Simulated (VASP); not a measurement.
# ZrB (P6_3/mmc) in VASP: relaxation of cell and atoms with PBE

Aim: the relaxation of cell and atoms of ZrB with PBE.

Program: VASP 6.6.1. These are calculated values, not measurements. Logs are shortened: lines on timing, memory, paths and dates and some standing lists are left out, and cuts for length are marked.

**1. The cell of the first run**

Symmetry: P6_3/mmc, No. 194, hexagonal system. Conventional cell: a = 3.470 Å, b = 3.470 Å, c = 5.552 Å, α = 90.00°, β = 90.00°, γ = 120.00°. Zr (site symmetry -3m) has 6 B at 2.44 Å and 2 Zr at 2.78 Å within 3.2 Å. B (site symmetry -6m2) has 6 Zr at 2.44 Å within 3.2 Å.

**2. Relaxation of cell and atoms, PBE**

INCAR reads:

```
ALGO = Normal ; EDIFF = 1E-7
EDIFFG = -0.03 ; ENCUT = 500
GGA = PE ; GGA_COMPAT = F
IBRION = 2 ; ISIF = 3
ISMEAR = 1 ; LASPH = T
LCHARG = F ; LREAL = F
LWAVE = F ; NELM = 120
NELMIN = 4 ; NSW = 60
PREC = Accurate ; SIGMA = 0.05
```

KPOINTS reads:

```
k-points
0
Gamma
  8 8 5
```

POSCAR reads:

```
ZrB
1.0
    3.4700000000      0.0000000000      0.0000000000
   -1.7350000000      3.0051081511      0.0000000000
    0.0000000000      0.0000000000      5.5520000000
Zr B
2 2
Direct
    0.0000000000      0.0000000000      0.0000000000
    0.0000000000      0.0000000000      0.5000000000
    0.3333333333      0.6666666667      0.2500000000
    0.6666666667      0.3333333333      0.7500000000
```

Potentials or basis: VASP PAW PBE potentials, release 64 (Zr_sv, B).

The run is started by

```sh
> cat potpaw_PBE.64/Zr_sv/POTCAR potpaw_PBE.64/B/POTCAR > POTCAR
> mpirun -np 1 vasp_std > vasp.out
```

OUTCAR:

```text
EDIFF = 1E-7
   EDIFFG = -0.03
   ENCUT = 500
   GGA = PE
   IBRION = 2
   ISIF = 3
   ISMEAR = 1
   LASPH = T
   LREAL = F
   NELM = 120
   NELMIN = 4
   NSW = 60
   PREC = Accurate

 ion  position               nearest neighbor table
   1  0.000  0.000  0.000-   3 2.44   4 2.44   3 2.44   4 2.44   4 2.44   3 2.44   2 2.78   2 2.78

   2  0.000  0.000  0.500-   3 2.44   4 2.44   3 2.44   4 2.44   4 2.44   3 2.44   1 2.78   1 2.78

   3  0.333  0.667  0.250-   1 2.44   2 2.44   1 2.44   2 2.44   1 2.44   2 2.44
   4  0.667  0.333  0.750-   1 2.44   2 2.44   1 2.44   2 2.44   1 2.44   2 2.44

  LATTYP: Found a hexagonal cell.
 ALAT       =     3.4700000000
 C/A-ratio  =     1.6000000000

  Lattice vectors:

 A1 = (   3.4700000000,   0.0000000000,   0.0000000000)
 A2 = (  -1.7350000000,   3.0051081511,   0.0000000000)
 A3 = (   0.0000000000,   0.0000000000,   5.5520000000)

Analysis of symmetry for initial positions (statically):
=====================================================================
 Subroutine PRICEL returns:
 Original cell was already a primitive cell.

 Routine SETGRP: Setting up the symmetry group for a
 hexagonal supercell.

 Subroutine GETGRP returns: Found 24 space group operations
 (whereof 12 operations were pure point group operations)
 out of a pool of 24 trial point group operations.

The static configuration has the point symmetry D_3d.
 The point group associated with its full space group is D_6h.

Analysis of symmetry for dynamics (positions and initial velocities):
=====================================================================
 Subroutine PRICEL returns:
 Original cell was already a primitive cell.

 Routine SETGRP: Setting up the symmetry group for a
 hexagonal supercell.

 Subroutine GETGRP returns: Found 24 space group operations
 (whereof 12 operations were pure point group operations)
 out of a pool of 24 trial point group operations.

The dynamic configuration has the point symmetry D_3d.
 The point group associated with its full space group is D_6h.

 Subroutine INISYM returns: Found 24 space group operations
 (whereof 12 operations are pure point group operations),
 and found     1 'primitive' translations

----------------------------------------------------------------------------------------

                                     Primitive cell

  volume of cell :      57.8947

  direct lattice vectors                    reciprocal lattice vectors
     3.470000000  0.000000000  0.000000000     0.288184438  0.166383363  0.000000000
    -1.735000000  3.005108151  0.000000000     0.000000000  0.332766726  0.000000000
[... 103 lines left out ...]
   EFERMI =   0.00;   METHOD = LEGACY
   ISMEAR =     1;   SIGMA  =   0.05  broadening in eV -4-tet -1-fermi 0-gaus
   EFERMI_NEDOS =   21; number of points for ismear=-14 and -15
   IALGO  =     38    algorithm
   IMIX   =      4    mixing-type and parameters
     AMIX     =   0.40;   BMIX     =  1.00
     AMIX_MAG =   1.60;   BMIX_MAG =  1.00
  volume/ion in A,a.u.               =      14.47        97.67
  Fermi-wavevector in a.u.,A,eV,Ry     =   1.314929  2.484855 23.524987  1.729038
  Thomas-Fermi vector in A             =   2.445147
   LORBIT       =      0    0 simple, 1 ext, 2 COOP (PROOUT), +10 PAW based schemes
   GGA     = PE    functional components
   LHFCALC =     F    Hartree Fock is set to
   AEXX    =    0.0000 exact exchange contribution
   IVDW    =     0    specifies the selected vdW correction
   LEPSILON=     F    determine dielectric tensor
   LRPA    =     F    only Hartree local field effects (RPA)
 conjugate gradient relaxation of ions
 non-spin polarized calculation
 Methfessel and Paxton  Order N= 1 SIGMA  =   0.05
  energy-cutoff  :      500.00
  volume of cell :       57.89
 maximum number of plane-waves:      1496
 NGX is ok and might be reduce to    28

--------------------------------------- Ionic step        1  -------------------------------------------

 number of electron      30.0000001 magnetization

 Free energy of the ion-electron system (eV)
  ---------------------------------------------------
  ext. energy  EPLUGINS =         0.00000000
  ---------------------------------------------------
  free energy    TOTEN  =       -29.71959547 eV

  energy without entropy =      -29.71893997  energy(sigma->0) =      -29.71937697

------------------------ aborting loop because EDIFF is reached ----------------------------------------

  FORCE on cell =-STRESS in cart. coord.  units (eV):
  Direction    XX          YY          ZZ          XY          YZ          ZX
  --------------------------------------------------------------------------------------
  -------------------------------------------------------------------------------------
  Total        0.4672715      0.4672715     10.5050540     -0.0000000     -0.0000000      0.0000000
  in kB       12.9312609     12.9312609    290.7166011     -0.0000000     -0.0000000      0.0000000
  external PRESSURE =     105.5263743 kB  Pullay stress =       0.0000000 kB
[... 253 lines left out ...]
--------------------------------------- Ionic step        8  -------------------------------------------

 number of electron      29.9999998 magnetization

 Free energy of the ion-electron system (eV)
  ---------------------------------------------------
  ext. energy  EPLUGINS =         0.00000000
  ---------------------------------------------------
  free energy    TOTEN  =       -30.33467592 eV

  energy without entropy =      -30.33458215  energy(sigma->0) =      -30.33464466

 E-fermi :   7.3461     XC(G=0): -11.2370

 val. band max:        7.3311265544   @ k =   0.3750   0.1250   0.4000
 cond. band min:       7.4116148730   @ k =   0.1250   0.1250   0.4000
 fundamental gap:      0.0804883187
 Fermi energy:         7.3460881676

 k-point     1 :       0.0000    0.0000    0.0000
  band No.  band energies     occupation
      1     -40.5627      2.00000
      2     -40.4860      2.00000
      3     -19.0278      2.00000
      4     -18.4088      2.00000
      5     -18.4088      2.00000
      6     -18.3281      2.00000
[... 505 lines left out ...]
      6     -18.4772      2.00000
[... 11 lines left out ...]
     18       8.9089      0.00000
     19      11.5470      0.00000

 [... further k-points ...]

------------------------ aborting loop because EDIFF is reached ----------------------------------------

  FORCE on cell =-STRESS in cart. coord.  units (eV):
  Direction    XX          YY          ZZ          XY          YZ          ZX
  --------------------------------------------------------------------------------------
  -------------------------------------------------------------------------------------
  Total       -0.0177699     -0.0177699      0.0096138      0.0000000     -0.0000000      0.0000000
  in kB       -0.4627560     -0.4627560      0.2503580      0.0000000     -0.0000000      0.0000000
  external PRESSURE =      -0.2250513 kB  Pullay stress =       0.0000000 kB
[... 19 lines left out ...]
  FREE ENERGIE OF THE ION-ELECTRON SYSTEM (eV)
  ---------------------------------------------------
  free  energy   TOTEN  =       -30.3346759188 eV

  energy  without entropy=      -30.3345821540  energy(sigma->0) =      -30.33464466

 reached required accuracy - stopping structural energy minimisation
```

Wall time 3.4 min (1 thread of Intel Xeon 8481C, shared host); peak memory 0.19 GiB.

What came out:

- Free energy: -30.3347 eV
- Relaxed volume: 15.38 Å³/atom
- Relaxed cell: a = 3.392 Å, b = 3.392 Å, c = 6.174 Å, α = 90.00°, β = 90.00°, γ = 120.00°
- Space group after relaxing (to 0.1 Å): P6_3/mmc (No. 194)
- Energy gained by relaxing: 153.8 meV/atom
- Ionic steps: 8
- Pressure after relaxing: 0.0 GPa
- Band gap on the k mesh: zero (bands 15 and 16 overlap by 2.16 eV)

Step by step:
```tsv
step	energy change (eV)	largest force (eV/Å)	pressure (GPa)	volume (Å³)
1	0.0000	0.0000	10.55	57.89
2	-0.4859	0.0000	-8.46	65.97
3	-0.5291	0.0000	-5.04	64.17
4	-0.6048	0.0000	0.51	61.26
5	-0.6127	0.0000	-0.99	61.92
6	-0.6127	0.0000	-1.10	61.97
7	-0.6140	0.0000	0.71	61.23
8	-0.6151	0.0000	-0.02	61.52
```

Final structure:
```
Zr B
1.0
     3.39200    0.00000    0.00000
    -1.69600    2.93756    0.00000
     0.00000    0.00000    6.17446
Zr B
2 2
Direct
  0.00000 0.00000 0.00000
  0.00000 0.00000 0.50000
  0.33333 0.66667 0.25000
  0.66667 0.33333 0.75000
```

The gap in the log of VASP goes by the Fermi energy; the results here count the filled bands.